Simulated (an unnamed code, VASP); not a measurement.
One calculation of NaHC4O4, two programs

```
Na H C O
1.0
     3.82980    0.00000   -0.05754
     0.00000    7.74722    0.00000
    -1.52340    0.00000    9.43286
Na H C O
2 2 8 8
Direct
  0.43507 0.15774 0.37619
  0.43507 0.84226 0.87619
  0.71776 0.45628 0.00563
  0.71776 0.54372 0.50563
  0.31519 0.56874 0.28705
  0.31519 0.43126 0.78705
  0.06448 0.55091 0.15635
  0.06448 0.44909 0.65635
  0.09704 0.73240 0.12017
  0.09704 0.26760 0.62017
  0.34505 0.75783 0.25915
  0.34505 0.24217 0.75915
  0.45856 0.46540 0.38204
  0.45856 0.53460 0.88204
  0.88853 0.41788 0.09744
  0.88853 0.58212 0.59744
  0.98515 0.82716 0.01641
  0.98515 0.17284 0.51641
  0.50668 0.88038 0.32168
  0.50668 0.11962 0.82168
```

Alike in both runs: functional PBE; dispersion D3(BJ); k mesh 6 × 4 × 2; occupations gaussian, width 0.02 eV; no spin polarisation.

The unnamed code relaxed the structure, and its values are those at the end. VASP's run is a single point on that final structure, the one shown.

```csv
,VASP,unnamed code
version,VASP 6.6.1,unnamed code
potentials or method,"VASP PAW PBE potentials, release 64 (Na_pv, H, C, O)","scalar-relativistic, plane waves, PAW"
plane-wave cutoff (eV),520,420
valence electrons in the cell,96,100
```

```csv
,VASP,unnamed code,unnamed code less VASP
gap on the k mesh at the Fermi level (eV),2.62,2.62,+0.007
least direct gap on the mesh (eV),2.71,2.72,+0.006
pressure (GPa),0.5,0.0,-0.54
rms of the force components (eV/Å),0.159,0.007,-0.1521
```

One of these differences is far larger than is usual between the two programs; its cause wasn't traced. VASP's potentials hold 96 valence electrons a cell and the unnamed code's 100, so a difference there can come from the potentials and not from the codes.

Noted on VASP's run: the standard files for N, O and F lose accuracy on very short bonds.

Run times:

- unnamed code: 184 s of wall time on 4 threads of an Arm Neoverse V2, started by `dft run input.yaml --threads 4 --pin off --max-ram 9216MiB --backend cpu --events-out ev --progress --plain --runs-dir out`.

Each time is that of a single run on a shared host, so it is rough. The unnamed code's time covers its whole relaxation, of 16 steps. The unnamed code was a development build. These times show the scale of the cost.
